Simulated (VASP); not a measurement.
Write the native input for VASP 6.6.1 that does the following.

- Task: single point
- Functional: PBE
- Potentials or basis: VASP PAW PBE potentials, release 64 (Pb_d, S)
- Cutoff: 500 eV
- k mesh: 4 × 4 × 4
- Occupations: gaussian, width 0.01 eV
- Spin: no spin polarisation
- Dipole correction: no
- Further INCAR settings: ALGO = Normal; EDIFF = 1e-06; NBANDS = 17

The structure of PbS (Galena) lies in POSCAR:

```
PbS
1.0
    0.0000000000      2.9705683225      2.9705683225
    2.9705683225      0.0000000000      2.9705683225
    2.9705683225      2.9705683225      0.0000000000
Pb S
1 1
Direct
    0.0000000000      0.0000000000      0.0000000000
    0.5000000000      0.5000000000      0.5000000000
```

The input as run:

INCAR

```
ALGO     = Normal         # electronic algorithm
EDIFF    = 1E-6           # SCF threshold, eV
ENCUT    = 500            # plane-wave cutoff, eV
GGA      = PE             # functional
GGA_COMPAT= F            
ISIF     = 2              # what is computed and relaxed
ISMEAR   = 0              # smearing method
LASPH    = T              # aspherical terms in the spheres
LCHARG   = T              # write CHGCAR
LELF     = T              # ELF
LREAL    = F              # projectors in reciprocal space
LVHAR    = T            
LWAVE    = F              # write WAVECAR
NBANDS   = 17             # bands
NELM     = 120            # most SCF steps
PREC     = Accurate       # precision mode
SIGMA    = 0.01           # smearing width, eV
```

KPOINTS

```
k-points
0
Gamma
  4 4 4
```

Potentials or basis: VASP PAW PBE potentials, release 64 (Pb_d, S).

Launch:

```console
$ cat potpaw_PBE.64/Pb_d/POTCAR potpaw_PBE.64/S/POTCAR > POTCAR
$ mpirun -np 1 vasp_std > vasp.out
```

Results of the run:

- Pressure: 1.9 GPa
- Band gap on the k mesh: 0.38 eV, direct

Caveat: the k points lie up to 0.46 Å⁻¹ apart; spin-orbit coupling is left out, which moves the levels of the heavy elements.

Run time: 15 s on 1 thread of Intel Xeon 8259CL, on a shared host, peak memory 0.17 GiB.
